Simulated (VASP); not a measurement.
The system is Na2BiWO6.

```
CELL_PARAMETERS angstrom
0.00000 4.15171 4.15171
4.15171 0.00000 4.15171
4.15171 4.15171 0.00000
ATOMIC_POSITIONS crystal
Na 0.25000 0.25000 0.25000
Na 0.75000 0.75000 0.75000
Bi 0.00000 0.00000 0.00000
W 0.50000 0.50000 0.50000
O 0.73368 0.26632 0.26632
O 0.26632 0.73368 0.73368
O 0.26632 0.73368 0.26632
O 0.73368 0.26632 0.73368
O 0.26632 0.26632 0.73368
O 0.73368 0.73368 0.26632
```

* Program: VASP 6.6.1
* Task: relaxation of cell and atoms
* Functional: r2SCAN
* Potentials or basis: VASP PAW PBE potentials, release 64 (Na_pv, Bi_d, W_sv, O)
* Cutoff: 600 eV
* k mesh: 5 × 5 × 5
* Occupations: methfessel-paxton, width 0.05 eV
* Spin: no spin polarisation

At the start: pressure -6.2 GPa; volume 14.31 Å³/atom.

Problem. How do energy, volume and symmetry change on relaxing?

Solution. Over 6 steps the energy falls by 12.1 meV/atom and the volume is 13.73 Å³/atom (-4.1 %); space group Fm-3m (No. 225, to 0.1 Å) before and after.

The path:
```csv
step,energy change (eV),largest force (eV/Å),pressure (GPa),volume (Å³)
1,0.0000,0.5281,-6.24,143.12
2,0.1476,1.7363,9.53,131.89
3,-0.1121,0.2659,-0.68,138.47
4,-0.1121,0.2837,-0.55,138.37
5,-0.1201,0.0868,0.22,136.95
6,-0.1210,0.0033,0.03,137.29
```

Final structure:
```cif
data_structure
_symmetry_space_group_name_H-M 'P 1'
_symmetry_Int_Tables_number 1
_cell_length_a 5.7905
_cell_length_b 5.7905
_cell_length_c 5.7905
_cell_angle_alpha 60.000
_cell_angle_beta 60.000
_cell_angle_gamma 60.000
_cell_volume 137.29
loop_
_atom_site_label
_atom_site_type_symbol
_atom_site_fract_x
_atom_site_fract_y
_atom_site_fract_z
_atom_site_occupancy
Na1 Na 0.25000 0.25000 0.25000 1
Na2 Na 0.75000 0.75000 0.75000 1
Bi1 Bi 0.00000 0.00000 0.00000 1
W1 W 0.50000 0.50000 0.50000 1
O1 O 0.73345 0.26655 0.26655 1
O2 O 0.26655 0.73345 0.73345 1
O3 O 0.26655 0.73345 0.26655 1
O4 O 0.73345 0.26655 0.73345 1
O5 O 0.26655 0.26655 0.73345 1
O6 O 0.73345 0.73345 0.26655 1
```

Caveat: the PAW data sets were made with another functional, which shifts forces and pressure a little; an odd number of electrons without spin polarisation forces a metal; a magnetic or distorted state may lie lower.

The r2SCAN cell relaxation behind this (10 atoms in its input) needed 19 min (wall time) on one MPI rank of Intel Xeon 6975P-C (Granite Rapids). The command was `mpirun -np 1 vasp_std > vasp.out`. The host was shared, so the time is rough.
